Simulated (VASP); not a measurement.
Here is a VASP 6.6.1 calculation.

File INCAR:

```
PREC     = Accurate       # precision mode
ENCUT    = 520            # plane-wave cutoff, eV
EDIFF    = 1E-6           # SCF threshold, eV
ISMEAR   = 0              # smearing method
SIGMA    = 0.1            # smearing width, eV
LREAL    = False          # projectors in reciprocal space
LASPH    = True           # aspherical terms in the spheres
NELM     = 60             # most SCF steps
ALGO     = Normal         # electronic algorithm
ISIF     = 2              # what is computed and relaxed
LWAVE    = False          # write WAVECAR
LCHARG   = False          # write CHGCAR
GGA      = PE             # functional
NBANDS   = 10             # bands
```

Contents of KPOINTS:

```
Automatic mesh
0
Gamma
  18 18 18
```

The input POSCAR:

```
I
1.0
   -1.6116169838      1.6116169838      4.6332447631
    1.6116169838     -1.6116169838      4.6332447631
    1.6116169838      1.6116169838     -4.6332447631
I
1
Direct
    0.0000000000      0.0000000000      0.0000000000
```

Potentials or basis: VASP PAW PBE potentials, release 64 (I).

Command:

```sh
$ cat potpaw_PBE.64/I/POTCAR > POTCAR
$ mpirun -np 1 vasp_std > vasp.out
```

**Question.** Predict the band gap on the k mesh.

**Answer.** Zero (an odd number of electrons rules out a gap without spin polarisation).

**Question.** Estimate the pressure.

**Answer.** 0.3 GPa.

Stress tensor (GPa, compression positive):
```
 0.39  0.00  0.00
 0.00  0.39  0.00
 0.00  0.00 -0.01
```

Caveat: the cell differs from its parent crystal (strained); spin-orbit coupling is left out, which moves the levels of the heavy elements; an odd number of electrons without spin polarisation forces a metal; a magnetic or distorted state may lie lower.

The PBE single point behind this took 3.6 min of wall time on one MPI rank of AMD EPYC 9R45 (Zen 5). The host was shared with other jobs, which can slow a run.
